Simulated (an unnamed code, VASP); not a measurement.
**One calculation of HgTe, two programs**

```xyz
2
Lattice="0.0000 3.1800 3.1800 3.1800 0.0000 3.1800 3.1800 3.1800 0.0000" Properties=species:S:1:pos:R:3 pbc="T T T"
Hg    0.0000    0.0000    0.0000
Te    3.1800    3.1800    3.1800
```

Alike in both runs: task single point; functional PBE0; k mesh 4 × 4 × 4; occupations fermi-dirac, width 0.05 eV; no spin polarisation.

|  | VASP | unnamed code |
| --- | --- | --- |
| version | VASP 6.6.1 | unnamed code |
| potentials or method | VASP PAW PBE potentials, release 64 (Hg, Te) | unnamed-code PAW |
| plane-wave cutoff (eV) | 450 | 420 |
| valence electrons in the cell | 18 | 36 |

```csv
,VASP,unnamed code,unnamed code less VASP
gap on the k mesh at the Fermi level (eV),none,none,-
pressure (GPa),-4.6,-4.5,+0.12
```

A gap of «none» marks a metal or a gap that the smearing closes. VASP's potentials hold 18 valence electrons a cell and the unnamed code's 36, so a difference there can come from the potentials and not from the codes.

The k mesh is coarse, so the values compare programs but aren't converged. Spin-orbit coupling is off throughout.

How long it took:

|  | VASP | unnamed code |
| --- | --- | --- |
| wall time | not given | 6.1 s |
| run on | 4 cores (one MPI rank each) | 2 threads |
| processor | AMD EPYC 9R45 (Zen 5) | AMD EPYC 9B45 (Zen 5) |
| launch command | `mpirun -np 4 vasp_std > vasp.out` | `dft run input.yaml --threads 2 --pin off --max-ram 5632MiB --backend cpu --events-out ev --progress --plain --runs-dir out` |

Each time is that of a single run on a host shared with other jobs, which can slow it. A time includes anything else that the run computed. The unnamed code was a development build.
